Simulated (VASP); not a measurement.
# Li14Ta17O48 (a cell with a defect) in VASP: notebook

The runs below take Li14Ta17O48 (a cell with a defect) through single point, with PBE.

Program: VASP 6.6.1. These are calculated values, not measurements. Logs are shortened: lines on timing, memory, paths and dates and some standing lists are left out, and cuts for length are marked.

## 1. The cell of the first run

The cell holds a defect, 79 atoms: a = 10.948 Å, b = 10.948 Å, c = 10.948 Å, α = 56.17°, β = 56.17°, γ = 56.17°.

## 2. Single point, PBE

Input file INCAR:

```
SYSTEM = Li14Ta17O48
PREC = Accurate
ENCUT = 650
EDIFF = 1E-6
ISMEAR = 0
SIGMA = 0.02
LREAL = Auto
LASPH = .TRUE.
NELM = 120
ALGO = Normal
ISIF = 2
LWAVE = .FALSE.
LCHARG = .FALSE.
GGA = PE
NBANDS = 304
NELECT = 514.0
GGA_COMPAT = .FALSE.
```

Input file KPOINTS:

```
Automatic mesh
0
G
  1 1 1
  0 0 0
```

Input file POSCAR:

```
Li14Ta17O48
1.0
    5.1540000000      2.9756632874      9.1886666666
   -5.1540000000      2.9756632874      9.1886666666
    0.0000000000     -5.9513265748      9.1886666666
Ta Li O
17 14 48
Direct
    0.1424298420      0.1451093143      0.1464553659
    0.0017137493      0.0012471214     -0.0011991353
   -0.0051064269     -0.0121820963      0.5206086639
   -0.0090685636      0.5182321736     -0.0056630296
   -0.0051373847      0.5049188823      0.4997012711
    0.5184610415     -0.0038286364     -0.0120788609
    0.4966261830     -0.0048237588      0.5082274314
    0.5078540961      0.4971528932     -0.0064672301
    0.5002577343      0.5021859454      0.5043755905
    0.2604728123      0.2578891879      0.2482975442
    0.2457754122      0.2627094440      0.7355966210
    0.2634079629      0.7338332637      0.2455419121
    0.2559657442      0.7433751350      0.7573553407
    0.7337694416      0.2458365739      0.2631982361
    0.7458231014      0.2574274864      0.7522193390
    0.7493348022      0.7517812515      0.2534120607
    0.7480924437      0.7485489823      0.7497661050
    0.1317862496      0.1366521790      0.6421936906
    0.1366782219      0.6471520286      0.1390388999
    0.1504806626      0.6383430995      0.6376378210
    0.6496772470      0.1321386362      0.1403228021
    0.6392461789      0.1498676380      0.6379172722
    0.6368161428      0.6379228560      0.1499911034
    0.6408983170      0.6438003348      0.6373984969
    0.3925040111      0.3931083961      0.3921056875
    0.3895255627      0.8882818685      0.3914617409
    0.3867473490      0.8884250751      0.8925762518
    0.8901390489      0.3858074618      0.3924881552
    0.8910279440      0.3862695040      0.8911520913
    0.8901760396      0.8907577237      0.3855900341
    0.8966071969      0.8990321096      0.8950545555
    0.0626210000      0.1750684195      0.3528842945
    0.0587423189      0.1841734404      0.8605359566
    0.0574539266      0.6844490760      0.3630922452
    0.0554578053      0.6893924192      0.8637730434
    0.5532985122      0.1844457765      0.3653218435
    0.5658574756      0.1789162649      0.8577796586
    0.5590184453      0.6840737422      0.3589602685
    0.5583424949      0.6859583273      0.8633860385
    0.3520627959      0.0639091288      0.1762061570
    0.3640577297      0.0568410048      0.6870649527
    0.3662577649      0.5538844626      0.1847894637
    0.3563471234      0.5686686212      0.6773033442
    0.8596267260      0.0589220306      0.1823888840
    0.8650293615      0.0567218333      0.6878685179
    0.8618454208      0.5555782496      0.1859297360
    0.8639981373      0.5574063639      0.6851889473
    0.1697610742      0.3499803214      0.0712461978
    0.1851890631      0.3639473091      0.5544511633
    0.1824542564      0.8619627934      0.0592836685
    0.1851523304      0.8647012245      0.5561349455
    0.6866989777      0.3660317290      0.0570370507
    0.6840908426      0.3608271639      0.5585707840
    0.6879775160      0.8622941632      0.0560654027
    0.6849025331      0.8622523584      0.5574410963
    0.1148011334      0.4368447888      0.3033712729
    0.1112794309      0.4328752788      0.8111417062
    0.1147748916      0.9451410150      0.2927533599
    0.1121799530      0.9319300500      0.8081209699
    0.6121474024      0.4332069678      0.3082130679
    0.6183380412      0.4426934932      0.8023677618
    0.6090958595      0.9343628366      0.3092171727
    0.6105316970      0.9364032531      0.8050621116
    0.4443762918      0.3019465285      0.1161499723
    0.4334803832      0.3078666851      0.6126241282
    0.4327074991      0.8100268627      0.1112562062
    0.4360340312      0.8067235928      0.6142160392
    0.9450676794      0.2918292239      0.1138239848
    0.9341762117      0.3091189746      0.6073301130
    0.9315212366      0.8085305498      0.1125408277
    0.9364205964      0.8046858273      0.6112836220
    0.3052835390      0.1131199767      0.4346242722
    0.2919389322      0.1152245356      0.9467004225
    0.3072418333      0.6117354305      0.4338133479
    0.3065151010      0.6155381899      0.9404787414
    0.8104412062      0.1115106668      0.4322604900
    0.8074147901      0.1150306225      0.9317645199
    0.8068847181      0.6131703215      0.4361568156
    0.8065218779      0.6115059680      0.9361498368
```

Potentials or basis: VASP PAW PBE potentials, release 64 (Ta_pv, Li_sv, O).

The run is started by

```bash
> cat potpaw_PBE.64/Ta_pv/POTCAR potpaw_PBE.64/Li_sv/POTCAR potpaw_PBE.64/O/POTCAR > POTCAR
> mpirun -np 1 vasp_gam > vasp.out
```

OUTCAR:

```text
SYSTEM = Li14Ta17O48
   PREC = Accurate
   ENCUT = 650
   EDIFF = 1E-6
   ISMEAR = 0
   LREAL = Auto
   LASPH = .TRUE.
   NELM = 120
   ISIF = 2
   GGA = PE
   NELECT = 514.0

 ion  position               nearest neighbor table
   1  0.142  0.145  0.146-  68 1.93  58 1.93  73 1.95  48 2.05  32 2.07  40 2.10  10 3.06   4 3.19
                             3 3.20   6 3.22  14 3.55  11 3.56  12 3.57
   2  0.002  0.001  0.999-  50 1.91  33 1.91  44 1.92  59 2.08  77 2.09  70 2.10  31 2.86  21 3.00
                            19 3.01  18 3.03
   3  0.995  0.988  0.521-  45 1.84  51 1.87  71 1.98  32 2.03  76 2.13  58 2.27  20 2.98  22 3.04
                            30 3.10   1 3.20
   4  0.991  0.518  0.994-  35 1.85  46 1.89  79 1.98  48 2.01  57 2.10  68 2.27  23 3.02  20 3.05
                            29 3.08   1 3.19
   5  0.995  0.505  0.500-  47 1.91  34 1.91  49 1.97  78 2.02  69 2.08  56 2.11  24 3.01  28 3.04
                            19 3.07
   6  0.518  0.996  0.988-  54 1.86  37 1.86  63 1.98  40 2.03  66 2.12  73 2.25  22 2.99  23 3.06
                            27 3.08   1 3.22
   7  0.497  0.995  0.508-  41 1.90  55 1.92  36 1.97  67 2.01  72 2.10  62 2.10  24 2.99  26 3.04
                            18 3.10
   8  0.508  0.497  0.994-  52 1.91  39 1.93  42 1.98  61 1.99  64 2.07  75 2.07  24 3.03
   9  0.500  0.502  0.504-  43 1.88  53 1.91  38 1.92  65 2.10  74 2.11  60 2.13  20 2.98  22 3.00
                            23 3.02  25 3.02
  10  0.260  0.258  0.248-  64 1.85  56 1.87  72 1.89  48 2.15  40 2.18  32 2.26   1 3.06
  11  0.246  0.263  0.736-  65 1.89  57 1.90  49 1.95  33 2.08  41 2.09  73 2.11  25 2.93  29 3.03
[... 22 lines left out ...]
  24  0.641  0.644  0.637-  61 1.96  67 1.99  78 1.99  55 2.28  17 2.98   7 2.99   5 3.01   8 3.03

  25  0.393  0.393  0.392-  42 2.01  49 2.02  36 2.02  74 2.25  60 2.26  65 2.27  12 2.91  14 2.92
                            11 2.93   9 3.02
  26  0.390  0.888  0.391-  51 1.99  38 2.02  40 2.14   7 3.04  16 3.06
  27  0.387  0.888  0.893-  50 2.00  41 2.00  39 2.01  12 3.01  17 3.08   6 3.08
  28  0.890  0.386  0.392-  53 2.01  46 2.03  32 2.10  69 2.25   5 3.04  15 3.06
  29  0.891  0.386  0.891-  52 1.98  33 2.00  47 2.03  11 3.03   4 3.08  17 3.09
  30  0.890  0.891  0.386-  34 2.01  44 2.01  55 2.03  14 3.03  17 3.10   3 3.10
  31  0.897  0.899  0.895-  45 2.02  35 2.04  54 2.06  59 2.16  77 2.18  70 2.18   2 2.86  15 3.07
                            16 3.07  13 3.07
  32  0.063  0.175  0.353-   3 2.03   1 2.07  28 2.10  10 2.26
  33  0.059  0.184  0.861-   2 1.91  29 2.00  11 2.08
  34  0.057  0.684  0.363-   5 1.91  30 2.01  12 2.09
  35  0.055  0.689  0.864-   4 1.85  31 2.04  13 2.09
  36  0.553  0.184  0.365-  14 1.95   7 1.97  25 2.02
  37  0.566  0.179  0.858-   6 1.86  15 2.05  22 2.23
  38  0.559  0.684  0.359-   9 1.92  26 2.02  16 2.08  23 2.20
  39  0.558  0.686  0.863-   8 1.93  27 2.01  17 2.02
  40  0.352  0.064  0.176-   6 2.03   1 2.10  26 2.14  10 2.18
  41  0.364  0.057  0.687-   7 1.90  27 2.00  11 2.09
  42  0.366  0.554  0.185-  12 1.94   8 1.98  25 2.01
[... 23 lines left out ...]
  66  0.433  0.810  0.111-  12 1.90  23 2.05   6 2.12
  67  0.436  0.807  0.614-  13 1.92  24 1.99   7 2.01
  68  0.945  0.292  0.114-   1 1.93  14 2.11   4 2.27
[... 294 lines left out ...]
   EFERMI_NEDOS =   21; number of points for ismear=-14 and -15
   IALGO  =     38    algorithm
   IMIX   =      4    mixing-type and parameters
     AMIX     =   0.40;   BMIX     =  1.00
     AMIX_MAG =   1.60;   BMIX_MAG =  1.00
  volume/ion in A,a.u.               =      10.70        72.23
  Fermi-wavevector in a.u.,A,eV,Ry     =   1.386815  2.620700 26.167487  1.923256
  Thomas-Fermi vector in A             =   2.511095
   LORBIT       =      0    0 simple, 1 ext, 2 COOP (PROOUT), +10 PAW based schemes
   GGA     = PE    functional components
   LHFCALC =     F    Hartree Fock is set to
   AEXX    =    0.0000 exact exchange contribution
   IVDW    =     0    specifies the selected vdW correction
   LEPSILON=     F    determine dielectric tensor
   LRPA    =     F    only Hartree local field effects (RPA)
 non-spin polarized calculation
 Gauss-broadening in eV      SIGMA  =   0.02
  energy-cutoff  :      650.00
  volume of cell :      845.54
 maximum number of plane-waves:     15920
 NGX is ok and might be reduce to    90

 number of electron     514.0000005 magnetization

 Free energy of the ion-electron system (eV)
  ---------------------------------------------------
  ext. energy  EPLUGINS =         0.00000000
  ---------------------------------------------------
  free energy    TOTEN  =      -692.99653065 eV

  energy without entropy =     -692.99653065  energy(sigma->0) =     -692.99653065

 E-fermi :   1.9186     XC(G=0): -10.8725

 val. band max:        1.7934490412   @ k =   0.0000   0.0000   0.0000
 cond. band min:       5.5520284540   @ k =   0.0000   0.0000   0.0000
 fundamental gap:      3.7585794128
 Fermi energy:         1.9186469752

 k-point     1 :       0.0000    0.0000    0.0000
  band No.  band energies     occupation
      1     -40.6853      2.00000
      2     -40.6538      2.00000
      3     -40.6499      2.00000
      4     -40.6161      2.00000
      5     -40.6049      2.00000
      6     -40.6032      2.00000
[... 261 lines left out ...]
    268       6.2680      0.00000
    269       6.3499      0.00000
 [bands above 269 left out]

------------------------ aborting loop because EDIFF is reached ----------------------------------------

  FORCE on cell =-STRESS in cart. coord.  units (eV):
  Direction    XX          YY          ZZ          XY          YZ          ZX
  --------------------------------------------------------------------------------------
  -------------------------------------------------------------------------------------
  Total        0.3369429      0.5415217      6.6578168     -0.1295339      0.7463624     -0.1337062
  in kB        0.6384618      1.0261114     12.6156744     -0.2454495      1.4142572     -0.2533555
  external PRESSURE =       4.7600825 kB  Pullay stress =       0.0000000 kB

 VOLUME and BASIS-vectors are now :
 -----------------------------------------------------------------------------
  energy-cutoff  :      650.00
  volume of cell :      845.54
      direct lattice vectors                 reciprocal lattice vectors
     5.154000000  2.975663287  9.188666667     0.097012029  0.056009921  0.036276573
    -5.154000000  2.975663287  9.188666667    -0.097012029  0.056009921  0.036276573
     0.000000000 -5.951326575  9.188666667     0.000000000 -0.112019843  0.036276573

 POSITION                                       TOTAL-FORCE (eV/Angst)
 -----------------------------------------------------------------------------------
     -0.01381     -0.01598      3.98783         0.013046      0.003108      0.029605
      0.00241     -5.93538      9.20485        -0.000041     -0.005638     -0.090917
      0.03647      2.80157     23.00217        -0.023442      0.101580     -0.123012
      2.43629     -1.42686     23.00383         0.084718     -0.039542     -0.100963
      2.52517      1.48896     18.37258         0.038616      0.006925     -0.085455
     -2.46212     -1.37241     22.99513        -0.072874     -0.083034     -0.116573
[... 71 lines left out ...]
      0.99840      1.62989     17.05611         0.016265     -0.059909      0.024057
      1.00511     -1.35176     21.63175        -0.016886     -0.040846     -0.004301
 -----------------------------------------------------------------------------------
    total drift:                                0.000172     -0.009670      0.015382

  FREE ENERGIE OF THE ION-ELECTRON SYSTEM (eV)
  ---------------------------------------------------
  free  energy   TOTEN  =      -692.9965306496 eV

  energy  without entropy=     -692.9965306496  energy(sigma->0) =     -692.99653065
```

Run time: 44 min. Hardware: 1 thread of Intel Xeon 8259CL, shared host; peak memory 1.6 GiB.

Results:

| Property | Result |
| --- | --- |
| Free energy | -692.9965 eV |
| Largest force | 0.161 eV/Å |

Forces in eV/Å, atoms in the order of the input:
```
Ta   0.013  0.003  0.030
Ta   0.000 -0.006 -0.091
Ta  -0.023  0.102 -0.123
Ta   0.085 -0.040 -0.101
Ta   0.039  0.007 -0.085
Ta  -0.073 -0.083 -0.117
Ta  -0.016  0.041 -0.084
Ta  -0.025 -0.033 -0.065
Ta   0.012  0.016 -0.112
Ta   0.005 -0.019 -0.160
Ta   0.053 -0.080 -0.041
Ta  -0.111 -0.009 -0.044
Ta  -0.027  0.020 -0.102
Ta   0.043  0.085 -0.044
Ta   0.011  0.019 -0.095
Ta   0.009 -0.003 -0.105
Ta   0.007  0.002 -0.040
Li   0.005  0.002  0.002
Li  -0.001 -0.005  0.002
Li  -0.003 -0.004  0.001
Li  -0.002  0.000  0.003
Li   0.001 -0.002  0.003
Li   0.001  0.003  0.002
Li   0.000  0.006  0.004
Li  -0.001  0.001  0.000
Li   0.000  0.003 -0.002
Li  -0.003  0.001  0.004
Li   0.000  0.001  0.001
Li  -0.002 -0.001  0.004
Li   0.000  0.002  0.006
Li   0.002 -0.001  0.007
O   -0.035 -0.003  0.038
O   -0.039  0.050  0.030
O   -0.041  0.054  0.033
O   -0.056  0.100  0.068
O   -0.045 -0.007 -0.013
O   -0.051  0.088  0.052
O   -0.042  0.056  0.028
O   -0.045  0.035  0.020
O    0.027 -0.025  0.026
O   -0.027 -0.065  0.036
O    0.036 -0.033 -0.020
O   -0.043 -0.070  0.030
O   -0.022 -0.054  0.024
O   -0.071 -0.102  0.081
O   -0.040 -0.086  0.047
O   -0.022 -0.065  0.031
O    0.006  0.027  0.040
O    0.018  0.040 -0.011
O    0.064  0.007  0.030
O    0.112  0.004  0.062
O    0.064  0.009  0.032
O    0.075  0.006  0.033
O    0.105  0.000  0.063
O    0.065  0.016  0.028
O   -0.110 -0.002  0.057
O   -0.065  0.007  0.034
O    0.034 -0.068 -0.039
O   -0.060  0.009  0.021
O   -0.084  0.006  0.046
O   -0.058  0.028  0.027
O   -0.080  0.005  0.036
O   -0.035  0.032  0.001
O    0.062  0.099  0.064
O    0.050  0.065  0.042
O    0.037  0.063  0.042
O    0.042  0.037  0.016
O   -0.074  0.009 -0.042
O    0.038  0.042  0.017
O    0.041  0.062  0.037
O    0.044  0.007 -0.004
O    0.044 -0.089  0.048
O    0.041  0.058 -0.037
O    0.037 -0.077  0.045
O    0.033 -0.079  0.049
O    0.036 -0.064  0.042
O    0.033 -0.063  0.031
O    0.016 -0.060  0.024
O   -0.017 -0.041 -0.004
```

Caveat: the k points lie up to 0.74 Å⁻¹ apart; the cell carries a net charge on a neutralising background, which shifts energy and pressure; the cell is charged against a uniform background, so pressure and absolute levels hang on convention; spin-orbit coupling is left out, which moves the levels of the heavy elements.

(Part 1 of 2 ends here.)
